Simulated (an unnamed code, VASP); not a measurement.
**ZrB in VASP and in the unnamed code**

```
CELL_PARAMETERS angstrom
3.39564 0.00000 0.00000
-1.69782 2.94071 0.00000
0.00000 0.00000 6.18255
ATOMIC_POSITIONS crystal
Zr 0.00000 0.00000 0.00000
Zr 0.00000 0.00000 0.50000
B 0.33333 0.66667 0.25000
B 0.66667 0.33333 0.75000
```

Alike in both runs: functional r2SCAN; k mesh 12 × 12 × 6; occupations gaussian, width 0.1 eV; no spin polarisation.

The unnamed code relaxed the structure, and its values are those at the end. VASP's run is a single point on that final structure, the one shown.

|  | VASP | unnamed code |
| --- | --- | --- |
| version | VASP 6.6.1 | unnamed code |
| potentials or method | VASP PAW PBE potentials, release 64 (Zr_sv, B) | scalar-relativistic, plane waves, PAW |
| plane-wave cutoff (eV) | 520 | 500 |
| valence electrons in the cell | 30 | 30 |

The unnamed code gave:

- gap on the k mesh at the Fermi level (eV): none
- pressure (GPa): 0.0

Problem. Which values does VASP return?

Solution. gap on the k mesh at the Fermi level (eV): none; pressure (GPa): 0.1.

VASP's potentials were made for PBE, not for r2SCAN. A gap of «none» marks a metal or a gap that the smearing closes.

How long it took:

|  | VASP | unnamed code |
| --- | --- | --- |
| wall time | not given | 100 s |
| run on | 1 core | 1 thread |
| processor | Intel Xeon 6975P-C (Granite Rapids) | Intel Xeon Platinum 8488C (Sapphire Rapids) |
| launch command | `mpirun -np 1 vasp_std > vasp.out` | `dft run input.yaml --threads 1 --pin off --max-ram 2560MiB --backend cpu --events-out ev --progress --plain --runs-dir out` |

Each time is that of a single run on a host shared with other jobs, which can slow it. The unnamed code's time covers its whole relaxation, of 8 steps. The unnamed code was a development build.
